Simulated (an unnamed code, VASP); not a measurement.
## Two plane-wave programs on Mg2GeN3

```
Mg Ge N
1.0
    -1.51704   -4.96951    2.48936
    -1.52435    4.97197    2.49004
    -3.04494    0.00182   -4.98109
Mg Ge N
4 2 6
Cartesian
  -4.5663 1.6384 -2.4360
  -3.0402 -3.3333 0.0541
  -4.5662 -1.6322 -2.4361
  -3.0474 3.3377 0.0547
  -3.0448 0.0018 -4.9427
  -3.0430 0.0022 0.0375
  -4.5688 3.4320 -1.3917
  -3.0426 -1.5398 1.0984
  -4.5615 -3.4259 -1.3923
  -3.0426 1.5439 1.0986
  -4.5643 0.0032 -1.1039
  -1.5211 0.0010 -1.1031
```

Change from the starting cell: cell x2, atoms moved at random (sigma 0.15 Å) and cell strained at random (1.5 %), then relaxed without symmetry.

Alike in both runs: functional PBE; k mesh 6 × 6 × 4; occupations gaussian, width 0.2 eV; no spin polarisation.

The unnamed code relaxed the structure, and its values are those at the end. VASP's run is a single point on that final structure, the one shown.

```csv
,VASP,unnamed code
version,VASP 6.6.1,unnamed code
potentials or method,"VASP PAW PBE potentials, release 64 (Mg, Ge_d, N)","scalar-relativistic, plane waves, PAW"
plane-wave cutoff (eV),520,420
valence electrons in the cell,66,98
```

VASP gave:

| Item | Value |
| --- | --- |
| gap on the k mesh at the Fermi level (eV) | none |
| pressure (GPa) | -0.4 |
| rms of the force components (eV/Å) | 0.006 |

Problem. What did the unnamed code give for the same quantities?

Solution. gap on the k mesh at the Fermi level (eV): none; pressure (GPa): 0.0; rms of the force components (eV/Å): 0.003.

A gap of «none» marks a metal or a gap that the smearing closes. The functional is the same, so the differences come from potentials, cutoffs and numerics. VASP's potentials hold 66 valence electrons a cell and the unnamed code's 98, so a difference there can come from the potentials and not from the codes.

Cost of the runs:

|  | unnamed code | VASP |
| --- | --- | --- |
| wall time | 216 s | not given |
| run on | 1 thread | 1 core |
| processor | Intel Xeon 6975P-C (Granite Rapids) | virtual AMD Turin |
| launch command | `dft run input.yaml --threads 1 --pin off --max-ram 2560MiB --backend cpu --events-out ev --progress --plain --runs-dir out` | `mpirun -np 1 vasp_std > vasp.out` |

Each time is that of a single run on a host shared with other jobs, which can slow it. The unnamed code's time covers its whole relaxation, of 6 steps. The unnamed code was a development build.
